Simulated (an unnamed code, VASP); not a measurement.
# One calculation of RbBr, two programs

Contents of POSCAR:

```
RbBr
1.0
    0.0000000000      3.7905052259      3.7905052259
    3.7905052259      0.0000000000      3.7905052259
    3.7905052259      3.7905052259      0.0000000000
Rb Br
1 1
Direct
    0.0000000000      0.0000000000      0.0000000000
    0.2500000000      0.2500000000      0.2500000000
```

INCAR.step1

```
SYSTEM = RbBr
PREC = Accurate ; ENCUT = 520
ISMEAR = 0 ; SIGMA = 0.01
LREAL = .False. ; LASPH = .True.
NELM = 80 ; NBANDS = 15
GGA = PE ; ALGO = Normal
EDIFF = 1E-4 ; LWAVE = .True.
LCHARG = .False.
```

INCAR.step2

```
SYSTEM = RbBr
PREC = Accurate ; ENCUT = 520
EDIFF = 1E-7 ; ISMEAR = 0
SIGMA = 0.01 ; LREAL = .False.
LASPH = .True. ; NELM = 80
ALGO = Normal ; ISIF = 2
LWAVE = .False. ; LCHARG = .True.
METAGGA = R2SCAN ; LMIXTAU = .True.
LELF = .True. ; LVHAR = .True.
NBANDS = 15 ; ISTART = 1
```

File KPOINTS:

```
regular mesh
0
Gamma
  6 6 6
  0 0 0
```

Input for the unnamed code:

```yaml
crystal:
  lattice:
    - [0.0, 3.7905052259, 3.7905052259]
    - [3.7905052259, 0.0, 3.7905052259]
    - [3.7905052259, 3.7905052259, 0.0]
  atoms:
    - { symbol: Rb, position: [0.0, 0.0, 0.0] }
    - { symbol: Br, position: [0.25, 0.25, 0.25] }
kpoints:
  mp_grid: { grid: [6, 6, 6] }
hamiltonian:
  xc: r2scan
scf:
  occupations: { method: fixed }
  n_extra_bands: 4
output:
  forces: true
  stress: true
  eigenvalues: true
```

Alike in both runs: task single point; functional r2SCAN; k mesh 6 × 6 × 6; no spin polarisation.

|  | VASP | unnamed code |
| --- | --- | --- |
| version | VASP 6.6.1 | unnamed code |
| potentials or method | VASP PAW PBE potentials, release 64 (Rb_sv, Br) | plane waves, PAW |
| plane-wave cutoff (eV) | 520 | 500 |
| occupations | gaussian, width 0.01 eV | fixed |
| valence electrons in the cell | 16 | 16 |

|  | VASP | unnamed code | unnamed code less VASP |
| --- | --- | --- | --- |
| gap on the k mesh at the Fermi level (eV) | 4.71 | 4.71 | 0.000 |
| pressure (GPa) | 0.6 | 0.6 | -0.01 |

VASP's potentials were made for PBE, not for r2SCAN.

Run times:

- unnamed code: 1.8 s of wall time on 2 threads of an AMD EPYC 9R14 (Zen 4), started by `dft run input.yaml --threads 2 --pin off --max-ram 2764MiB --backend cpu --events-out ev --progress --plain --runs-dir out`.

Each time is that of a single run on a shared host, so it is rough. A run may also have computed things that aren't shown. The unnamed code was a development build. These times show the scale of the cost.
